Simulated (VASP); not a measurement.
# Al5VN6 (P-3m1) in VASP: relaxation of cell and atoms with PBE

Aim: the relaxation of cell and atoms of Al5VN6 with PBE.

All numbers are computed with VASP 6.6.1; they aren't measurements. Logs are shortened: lines on timing, memory, paths and dates and some standing lists are left out, and cuts for length are marked.

## (1) The cell of the first run

It takes space group P-3m1 (No. 164, trigonal). Conventional cell: a = 2.869 Å, b = 2.869 Å, c = 14.261 Å, α = 90.00°, β = 90.00°, γ = 120.00°. Al (site symmetry -3m) has 6 N at 2.03 Å within 2.7 Å. Al (site symmetry 3m) has 6 N at 2.03 Å within 2.7 Å. Al (site symmetry 3m) has 6 N at 2.01 to 2.03 Å within 2.7 Å. Within 3.0 Å of V (site symmetry -3m) lie 6 N at 2.10 Å and 6 V at 2.87 Å and 6 Al at 2.94 Å. Within 2.7 Å of N (site symmetry 3m) lie 6 Al at 2.03 Å. Within 2.7 Å of N (site symmetry 3m) lie 6 Al at 2.03 Å. Within 2.7 Å of N (site symmetry 3m) lie 3 Al at 2.01 Å and 3 V at 2.10 Å.

## (2) Relaxation of cell and atoms, PBE

INCAR

```
PREC = Accurate ; ENCUT = 600
EDIFF = 1E-7 ; ISMEAR = 0
SIGMA = 0.1 ; LREAL = False
LASPH = True ; NELM = 60
ALGO = Normal ; ISIF = 3
LWAVE = False ; LCHARG = False
GGA = PE ; IBRION = 2
NSW = 100 ; EDIFFG = -0.01
```

KPOINTS

```
Automatic mesh
0
Gamma
  18 18 4
```

POSCAR

```
Al5VN6
1.0
    2.8693290615      0.0000000000      0.0000000000
   -1.4346645308      2.4849118591      0.0000000000
    0.0000000000      0.0000000000     14.2613428331
Al V N
5 1 6
Direct
    0.0000000000      0.0000000000      0.0000000000
    0.3333333333      0.6666666667      0.8351128598
    0.6666666667      0.3333333333      0.6700373210
    0.3333333333      0.6666666667      0.3299626790
    0.6666666667      0.3333333333      0.1648871402
    0.0000000000      0.0000000000      0.5000000000
    0.6666666667      0.3333333333      0.9175760633
    0.0000000000      0.0000000000      0.7528036109
    0.3333333333      0.6666666667      0.5902803203
    0.6666666667      0.3333333333      0.4097196797
    0.0000000000      0.0000000000      0.2471963891
    0.3333333333      0.6666666667      0.0824239367
```

Potentials or basis: VASP PAW PBE potentials, release 64 (Al, V_sv, N).

Command:

```bash
$ cat potpaw_PBE.64/Al/POTCAR potpaw_PBE.64/V_sv/POTCAR potpaw_PBE.64/N/POTCAR > POTCAR
$ mpirun -np 1 vasp_std > vasp.out
```

OUTCAR:

```text
PREC = Accurate
   ENCUT = 600
   EDIFF = 1E-7
   ISMEAR = 0
   LREAL = False
   LASPH = True
   NELM = 60
   ISIF = 3
   GGA = PE
   IBRION = 2
   NSW = 100
   EDIFFG = -0.01

 ion  position               nearest neighbor table
   1  0.000  0.000  0.000-   7 2.03  12 2.03   7 2.03  12 2.03   7 2.03  12 2.03   2 2.88   5 2.88
                             2 2.88   5 2.88   5 2.88   2 2.88
   2  0.333  0.667  0.835-   8 2.03   8 2.03   8 2.03   7 2.03   7 2.03   7 2.03   1 2.88   1 2.88
                             1 2.88   3 2.88   3 2.88   3 2.88
   3  0.667  0.333  0.670-   9 2.01   9 2.01   9 2.01   8 2.03   8 2.03   8 2.03   2 2.88   2 2.88
                             2 2.88   6 2.94   6 2.94   6 2.94
   4  0.333  0.667  0.330-  10 2.01  10 2.01  10 2.01  11 2.03  11 2.03  11 2.03   5 2.88   5 2.88
                             5 2.88   6 2.94   6 2.94   6 2.94
   5  0.667  0.333  0.165-  11 2.03  11 2.03  11 2.03  12 2.03  12 2.03  12 2.03   1 2.88   1 2.88
                             1 2.88   4 2.88   4 2.88   4 2.88
   6  0.000  0.000  0.500-   9 2.10  10 2.10  10 2.10   9 2.10  10 2.10   9 2.10   3 2.94   4 2.94
                             4 2.94   3 2.94   3 2.94   4 2.94
   7  0.667  0.333  0.918-   1 2.03   1 2.03   1 2.03   2 2.03   2 2.03   2 2.03
   8  0.000  0.000  0.753-   2 2.03   2 2.03   2 2.03   3 2.03   3 2.03   3 2.03
   9  0.333  0.667  0.590-   3 2.01   3 2.01   3 2.01   6 2.10   6 2.10   6 2.10
  10  0.667  0.333  0.410-   4 2.01   4 2.01   4 2.01   6 2.10   6 2.10   6 2.10
  11  0.000  0.000  0.247-   5 2.03   5 2.03   5 2.03   4 2.03   4 2.03   4 2.03
  12  0.333  0.667  0.082-   1 2.03   1 2.03   1 2.03   5 2.03   5 2.03   5 2.03

  LATTYP: Found a hexagonal cell.
 ALAT       =     2.8693290615
 C/A-ratio  =     4.9702709335

  Lattice vectors:

 A1 = (   2.8693290615,   0.0000000000,   0.0000000000)
 A2 = (  -1.4346645308,   2.4849118591,   0.0000000000)
 A3 = (   0.0000000000,   0.0000000000,  14.2613428331)

Analysis of symmetry for initial positions (statically):
=====================================================================
 Subroutine PRICEL returns:
 Original cell was already a primitive cell.

 Routine SETGRP: Setting up the symmetry group for a
 hexagonal supercell.

 Subroutine GETGRP returns: Found 12 space group operations
 (whereof 12 operations were pure point group operations)
 out of a pool of 24 trial point group operations.

The static configuration has the point symmetry D_3d.

Analysis of symmetry for dynamics (positions and initial velocities):
=====================================================================
 Subroutine PRICEL returns:
 Original cell was already a primitive cell.

 Routine SETGRP: Setting up the symmetry group for a
 hexagonal supercell.

 Subroutine GETGRP returns: Found 12 space group operations
 (whereof 12 operations were pure point group operations)
 out of a pool of 24 trial point group operations.

The dynamic configuration has the point symmetry D_3d.

 Subroutine INISYM returns: Found 12 space group operations
 (whereof 12 operations are pure point group operations),
 and found     1 'primitive' translations

----------------------------------------------------------------------------------------

                                     Primitive cell

  volume of cell :     101.6838

  direct lattice vectors                    reciprocal lattice vectors
     2.869329062  0.000000000  0.000000000     0.348513530  0.201214380  0.000000000
    -1.434664531  2.484911859  0.000000000     0.000000000  0.402428761  0.000000000
     0.000000000  0.000000000 14.261342833     0.000000000  0.000000000  0.070119624

  length of vectors
     2.869329062  2.869329062 14.261342833     0.402428761  0.402428761  0.070119624

  position of ions in fractional coordinates (direct lattice)
     0.000000000  0.000000000  0.000000000
     0.333333333  0.666666667  0.835112860
     0.666666667  0.333333333  0.670037321
     0.333333333  0.666666667  0.329962679
     0.666666667  0.333333333  0.164887140
     0.000000000  0.000000000  0.500000000
     0.666666667  0.333333333  0.917576063
     0.000000000  0.000000000  0.752803611
     0.333333333  0.666666667  0.590280320
     0.666666667  0.333333333  0.409719680
     0.000000000  0.000000000  0.247196389
     0.333333333  0.666666667  0.082423937

  ion indices of the primitive-cell ions
   primitive index   ion index
                 1           1
                 2           2
                 3           3
                 4           4
                 5           5
                 6           6
                 7           7
                 8           8
                 9           9
                10          10
                11          11
                12          12

----------------------------------------------------------------------------------------

 KPOINTS: Automatic mesh

Automatic generation of k-mesh.
 Grid dimensions read from file:
 generate k-points for:   18   18    4

 Generating k-lattice:

  Cartesian coordinates                     Fractional coordinates (reciprocal lattice)
     0.019361863  0.011178577  0.000000000     0.055555556 -0.000000000  0.000000000
     0.000000000  0.022357153  0.000000000     0.000000000  0.055555556  0.000000000
     0.000000000  0.000000000  0.017529906     0.000000000  0.000000000  0.250000000

  Length of vectors
     0.022357153  0.022357153  0.017529906

  Shift w.r.t. Gamma in fractional coordinates (k-lattice)
     0.000000000  0.000000000  0.000000000

 Subroutine IBZKPT returns following result:
 ===========================================

 Found    138 irreducible k-points:

 Following reciprocal coordinates:
            Coordinates               Weight
  0.000000  0.000000  0.000000      1.000000
  0.055556  0.000000  0.000000      6.000000
  0.111111  0.000000  0.000000      6.000000
  0.166667  0.000000  0.000000      6.000000
  0.222222  0.000000  0.000000      6.000000
  0.277778  0.000000  0.000000      6.000000
[... 16 lines left out ...]
  0.333333  0.111111  0.000000     12.000000
  0.388889  0.111111  0.000000     12.000000
 [... further k-points ...]
   k-points           NKPTS =    138   k-points in BZ     NKDIM =    138   number of bands    NBANDS=     36
   number of dos      NEDOS =    301   number of ions     NIONS =     12
   total plane-waves  NPLWV =  69120
   dimension x,y,z NGX =    24 NGY =   24 NGZ =  120
   dimension x,y,z NGXF=    48 NGYF=   48 NGZF=  240
   ions per type =               5   1   6
   NGX,Y,Z   is equivalent  to a cutoff of  13.91, 13.91, 13.99 a.u.
   NGXF,Y,Z  is equivalent  to a cutoff of  27.81, 27.81, 27.98 a.u.
 SYSTEM =  unknown system
   PREC   = accura    normal or accurate (medium, high low for compatibility)
   ISTART =      0    job   : 0-new  1-cont  2-samecut
   ICHARG =      2    charge: 1-file 2-atom 10-const
   ISPIN  =      1    spin polarized calculation?
   LNONCOLLINEAR =      F non collinear calculations
   LSORBIT =      F    spin-orbit coupling
   LASPH  =      T    aspherical Exc in radial PAW
   ENCUT  =  600.0 eV  44.10 Ry    6.64 a.u.   5.73  5.73 28.48*2*pi/ulx,y,z
   NELM   =     60;   NELMIN=  2; NELMDL= -5     # of ELM steps
   EDIFF  = 0.1E-06   stopping-criterion for ELM
   LREAL  =      F    real-space projection
   EDIFFG = -.1E-01   stopping-criterion for IOM
   NSW    =    100    number of steps for IOM
   IBRION =      2    ionic relax: 0-MD 1-quasi-New 2-CG
   NFREE  =      1    steps in history (QN), initial steepest desc. (CG)
   ISIF   =      3    stress and relaxation
   ISYM   =      2    0-nonsym 1-usesym 2-fastsym
   POTIM  = 0.5000    time-step for ionic-motion
   TEBEG  =    0.0;   TEEND  =   0.0 temperature during run
   PSTRESS=    0.0 pullay stress
   NELECT =      58.0000    total number of electrons
   NUPDOWN=      -1.0000    fix difference up-down
   EMIN   =  10.00;   EMAX   =-10.00  energy-range for DOS
   EFERMI =   0.00;   METHOD = LEGACY
   ISMEAR =     0;   SIGMA  =   0.10  broadening in eV -4-tet -1-fermi 0-gaus
   EFERMI_NEDOS =   21; number of points for ismear=-14 and -15
   IALGO  =     38    algorithm
   IMIX   =      4    mixing-type and parameters
     AMIX     =   0.40;   BMIX     =  1.00
     AMIX_MAG =   1.60;   BMIX_MAG =  1.00
  volume/ion in A,a.u.               =       8.47        57.18
  Fermi-wavevector in a.u.,A,eV,Ry     =   1.357689  2.565660 25.079876  1.843319
  Thomas-Fermi vector in A             =   2.484586
   LORBIT       =      0    0 simple, 1 ext, 2 COOP (PROOUT), +10 PAW based schemes
   GGA     = PE    functional components
   LHFCALC =     F    Hartree Fock is set to
   AEXX    =    0.0000 exact exchange contribution
   IVDW    =     0    specifies the selected vdW correction
   LEPSILON=     F    determine dielectric tensor
   LRPA    =     F    only Hartree local field effects (RPA)
 conjugate gradient relaxation of ions
 non-spin polarized calculation
 Gauss-broadening in eV      SIGMA  =   0.10
  energy-cutoff  :      600.00
  volume of cell :      101.68
 maximum number of plane-waves:      3420
 NGX is ok and might be reduce to    24
   NGX = 11   NGY = 11   NGZ = 57

--------------------------------------- Ionic step        1  -------------------------------------------

 number of electron      57.9999995 magnetization

 Free energy of the ion-electron system (eV)
  ---------------------------------------------------
  ext. energy  EPLUGINS =         0.00000000
  ---------------------------------------------------
  free energy    TOTEN  =       -91.77457627 eV

  energy without entropy =      -91.76585173  energy(sigma->0) =      -91.77021400

------------------------ aborting loop because EDIFF is reached ----------------------------------------

  FORCE on cell =-STRESS in cart. coord.  units (eV):
  Direction    XX          YY          ZZ          XY          YZ          ZX
  --------------------------------------------------------------------------------------
  -------------------------------------------------------------------------------------
  Total       -0.1841354     -0.1841354     -0.0148163      0.0000000      0.0000000      0.0000000
  in kB       -2.9013232     -2.9013232     -0.2334525      0.0000000      0.0000000      0.0000000
  external PRESSURE =      -2.0120329 kB  Pullay stress =       0.0000000 kB
[... 215 lines left out ...]
  energy  without entropy=      -91.7661575888  energy(sigma->0) =      -91.77055797

--------------------------------------- Ionic step        6  -------------------------------------------

 number of electron      57.9999995 magnetization

 Free energy of the ion-electron system (eV)
  ---------------------------------------------------
  ext. energy  EPLUGINS =         0.00000000
  ---------------------------------------------------
  free energy    TOTEN  =       -91.77499763 eV

  energy without entropy =      -91.76618660  energy(sigma->0) =      -91.77059212

 E-fermi :  11.4023     XC(G=0): -12.4486

 val. band max:       11.3955139394   @ k =   0.0556   0.0000   0.0000
 cond. band min:      11.4030724344   @ k =   0.1667   0.1667   0.0000
 fundamental gap:      0.0075584950
 Fermi energy:        11.4023000890

 k-point     1 :       0.0000    0.0000    0.0000
  band No.  band energies     occupation
      1     -53.7590      2.00000
      2     -27.5959      2.00000
      3     -27.4421      2.00000
      4     -27.4421      2.00000
      5      -7.5551      2.00000
      6      -7.0990      2.00000
[... 925 lines left out ...]
     35      16.4548      0.00000
     36      16.6403      0.00000

 [... further k-points ...]

------------------------ aborting loop because EDIFF is reached ----------------------------------------

  FORCE on cell =-STRESS in cart. coord.  units (eV):
  Direction    XX          YY          ZZ          XY          YZ          ZX
  --------------------------------------------------------------------------------------
  -------------------------------------------------------------------------------------
  Total        0.0038350      0.0038350     -0.0047054     -0.0000000     -0.0000000      0.0000000
  in kB        0.0604758      0.0604758     -0.0742016     -0.0000000     -0.0000000      0.0000000
  external PRESSURE =       0.0155833 kB  Pullay stress =       0.0000000 kB
[... 27 lines left out ...]
  FREE ENERGIE OF THE ION-ELECTRON SYSTEM (eV)
  ---------------------------------------------------
  free  energy   TOTEN  =       -91.7749976291 eV

  energy  without entropy=      -91.7661866027  energy(sigma->0) =      -91.77059212

 reached required accuracy - stopping structural energy minimisation
```

Run time: 23 min. Hardware: 1 thread of AMD EPYC 9R45 (Zen 5), shared host; peak memory 0.61 GiB.

What came out:

| Property | Result |
| --- | --- |
| Free energy | -91.7750 eV |
| Relaxed volume | 8.47 Å³/atom |
| Relaxed cell | a = 2.868 Å, b = 2.868 Å, c = 14.264 Å, α = 90.00°, β = 90.00°, γ = 120.00° |
| Space group after relaxing (to 0.1 Å) | P-3m1 (No. 164) |
| Energy gained by relaxing | 0.0 meV/atom |
| Ionic steps | 6 |
| Pressure after relaxing | 0.0 GPa |
| Largest force after relaxing | 0.009 eV/Å |
| Band gap on the k mesh | zero (bands 29 and 30 overlap by 0.68 eV) |

Forces in eV/Å, atoms in the order of the input:
```
Al   0.000  0.000  0.000
Al   0.000  0.000  0.009
Al   0.000  0.000  0.001
Al   0.000  0.000 -0.001
Al   0.000  0.000 -0.009
V    0.000  0.000  0.000
N    0.000  0.000  0.006
N    0.000  0.000  0.006
N    0.000  0.000 -0.004
N    0.000  0.000  0.004
N    0.000  0.000 -0.006
N    0.000  0.000 -0.006
```

The path:
| step | energy change (eV) | largest force (eV/Å) | pressure (GPa) | volume (Å³) |
| --- | --- | --- | --- | --- |
| 1 | 0.0000 | 0.0765 | -0.20 | 101.68 |
| 2 | -0.0002 | 0.0566 | 0.19 | 101.53 |
| 3 | -0.0003 | 0.0363 | 0.07 | 101.58 |
| 4 | -0.0004 | 0.0188 | 0.01 | 101.60 |
| 5 | -0.0004 | 0.0217 | -0.01 | 101.60 |
| 6 | -0.0004 | 0.0093 | 0.00 | 101.60 |

Final structure:
```cif
data_structure
_symmetry_space_group_name_H-M 'P 1'
_symmetry_Int_Tables_number 1
_cell_length_a 2.8678
_cell_length_b 2.8678
_cell_length_c 14.2644
_cell_angle_alpha 90.000
_cell_angle_beta 90.000
_cell_angle_gamma 120.000
_cell_volume 101.60
loop_
_atom_site_label
_atom_site_type_symbol
_atom_site_fract_x
_atom_site_fract_y
_atom_site_fract_z
_atom_site_occupancy
Al1 Al 0.00000 0.00000 0.00000 1
Al2 Al 0.33333 0.66667 0.83516 1
Al3 Al 0.66667 0.33333 0.67018 1
Al4 Al 0.33333 0.66667 0.32982 1
Al5 Al 0.66667 0.33333 0.16484 1
V1 V 0.00000 0.00000 0.50000 1
N1 N 0.66667 0.33333 0.91759 1
N2 N 0.00000 0.00000 0.75291 1
N3 N 0.33333 0.66667 0.59059 1
N4 N 0.66667 0.33333 0.40941 1
N5 N 0.00000 0.00000 0.24709 1
N6 N 0.33333 0.66667 0.08241 1
```

Caveat: the run has no spin polarisation. With open d or f shells a metallic result of PBE can be an artefact of self-interaction; +U or a hybrid may open a gap.
